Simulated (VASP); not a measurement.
Runs of VASP 6.6.1 on Ta2C. The structure is that of space group P4/nmm (No. 129), or close to it. The cells are those of the table. 

| task | cell | k mesh | cutoff (eV) | gap on the mesh (eV) | pressure (GPa) | relaxed volume (Å³/atom) | largest force (eV/Å) |
| --- | --- | --- | --- | --- | --- | --- | --- |
| relaxation of cell and atoms | relaxed from a = 3.530, b = 3.530, c = 6.513 Å, 6 atoms | 10 × 10 × 6 | 600 | none | 0.0 | 13.52 | 0.01 |
| single point | a = 3.530, b = 3.530, c = 6.513 Å, 6 atoms | 6 × 6 × 4 | 520 | none | 0.5 | - | 0.01 |
| relaxation of cell and atoms | relaxed from a = 3.736, b = 3.736, c = 5.701 Å, 6 atoms | 6 × 6 × 4 | 600 | none | 0.2 | (a) | 0.01 |
| single point | a = 3.523, b = 3.523, c = 6.521 Å, 6 atoms | 10 × 10 × 6 | 520 | none | 0.5 | - | 0.01 |

Alike in all rows: level PBE; potentials or basis VASP PAW PBE potentials, release 64 (Ta_pv, C); no spin polarisation; smearing gaussian 0.1 eV.

Fill in the values left out.

(a) 13.54.

Caveats: spin-orbit coupling is left out, which moves the levels of the heavy elements.

A k mesh can miss the band edges, and the runs leave out spin-orbit coupling on Ta.

A gap of «none» marks levels without a gap at the run's occupations.

Wall times with 6 atoms in the input: PBE single point (2 runs), 68 s to 3.7 min each; PBE cell relaxation (2 runs), 6.9 to 15 min each. They ran on one MPI rank of AMD EPYC 9R45 (Zen 5) or Intel Xeon Platinum 8488C (Sapphire Rapids). Launch command: `mpirun -np 1 vasp_std > vasp.out`. The times give a sense of scale, and aren't a controlled comparison. The hosts were shared, so the times are rough.
